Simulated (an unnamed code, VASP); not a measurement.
**LiSi2B3 in VASP and in the unnamed code**

```
Li Si B
1.0
    -3.24444   -0.00019    0.00265
    -0.00048    5.68465   -0.04861
     1.61982   -0.88524   -7.78866
Li Si B
2 4 6
Direct
  0.56714 0.50012 0.00007
  0.02659 0.99967 0.99988
  0.12731 0.71757 0.27037
  0.61836 0.21374 0.26255
  0.35652 0.78596 0.73758
  0.85731 0.28304 0.72954
  0.96188 0.00836 0.44345
  0.46419 0.47532 0.44413
  0.51884 0.99157 0.55699
  0.02017 0.52470 0.55577
  0.71767 0.74377 0.45364
  0.26401 0.25619 0.54601
```

Change from the starting cell: cell x2, atoms moved at random (sigma 0.05 Å) and cell strained at random (1.5 %), then relaxed without symmetry.

Alike in both runs: functional PBE; k mesh 6 × 4 × 6; occupations gaussian, width 0.2 eV; no spin polarisation.

The unnamed code relaxed the structure, and its values are those at the end. VASP's run is a single point on that final structure, the one shown.

```csv
,VASP,unnamed code
version,VASP 6.6.1,unnamed code
potentials or method,"VASP PAW PBE potentials, release 64 (Li_sv, Si, B)","scalar-relativistic, plane waves, PAW"
plane-wave cutoff (eV),750,420
valence electrons in the cell,40,40
```

|  | VASP | unnamed code | unnamed code less VASP |
| --- | --- | --- | --- |
| gap on the k mesh at the Fermi level (eV) | none | none | - |
| pressure (GPa) | -0.1 | 0.0 | +0.04 |
| rms of the force components (eV/Å) | 0.006 | 0.003 | -0.0027 |

A gap of «none» marks a metal or a gap that the smearing closes.

How long it took:

|  | VASP | unnamed code |
| --- | --- | --- |
| wall time | not given | 156 s |
| run on | 1 core | 1 thread |
| processor | Intel Xeon 6975P-C (Granite Rapids) | AMD EPYC 9R45 (Zen 5) |
| launch command | `mpirun -np 1 vasp_std > vasp.out` | `dft run input.yaml --threads 1 --pin off --max-ram 2560MiB --backend cpu --events-out ev --progress --plain --runs-dir out` |

Each run was timed once on a shared host, so it is rough. The unnamed code's time covers its whole relaxation, of 14 steps. The unnamed code was a development build.
